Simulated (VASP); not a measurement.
# Co4Si8H (a cell with a defect): single point with PBE

The system is Co4Si8H (a cell with a defect).

```
Co Si H
1.0
     5.36029    0.00000    0.00000
     0.00000    5.36029    0.00000
     0.00000    0.00000    5.36029
Co Si H
4 8 1
Direct
  0.03389 0.99984 0.00002
  0.00554 0.49984 0.50004
  0.51495 0.99981 0.50003
  0.51487 0.49982 0.00003
  0.26599 0.26067 0.73911
  0.26596 0.73894 0.26090
  0.76586 0.24798 0.24824
  0.76589 0.75151 0.75184
  0.26590 0.26075 0.26094
  0.26594 0.73900 0.73913
  0.76581 0.24815 0.75183
  0.76580 0.75167 0.24824
  0.30810 0.99988 0.99990
```

| Quantity | Value |
| --- | --- |
| Program | VASP 6.6.1 |
| Task | single point |
| Functional | PBE |
| Potentials or basis | VASP PAW PBE potentials, release 64 (Co, Si, H) |
| Cutoff | 520 eV |
| k mesh | 3 × 3 × 3 |
| Occupations | methfessel-paxton, width 0.1 eV |
| Spin | no spin polarisation |

- Pressure: 2.8 GPa
- Largest force: 0.076 eV/Å
- Band gap on the k mesh: zero (an odd number of electrons rules out a gap without spin polarisation)

Forces on the atoms (eV/Å):
```
Co  -0.076  0.000  0.001
Co  -0.014  0.000 -0.001
Co   0.003  0.001 -0.001
Co   0.006  0.001  0.002
Si   0.002  0.010 -0.008
Si   0.003 -0.009  0.008
Si   0.002 -0.001 -0.002
Si   0.001  0.006  0.002
Si   0.004  0.008  0.007
Si   0.003 -0.010 -0.008
Si   0.004 -0.006  0.002
Si   0.004  0.001 -0.002
H    0.058  0.000  0.001
```

Stress tensor (GPa, compression positive):
```
 1.01  0.00 -0.04
 0.00  3.76  0.01
-0.04  0.01  3.77
```

Levels at points of the mesh, in eV from the Fermi level:
| k point | band 33 | band 34 | band 35 | band 36 | band 37 | band 38 |
| --- | --- | --- | --- | --- | --- | --- |
| (0.00, 0.00, 0.00) | -1.52 | 0.41 | 1.21 | 1.21 | 1.28 | 1.30 |

Run time: 89 s on 1 thread of AMD EPYC 9R45 96-Core Processor (Zen 5) (shared host), peak memory 0.24 GiB.

Caveat: the k points lie up to 0.39 Å⁻¹ apart, too coarse for converged energies and pressures of a metal; the run has no spin polarisation. Spin polarisation is off, so any magnetic state and its effect on volume and gap are missing.
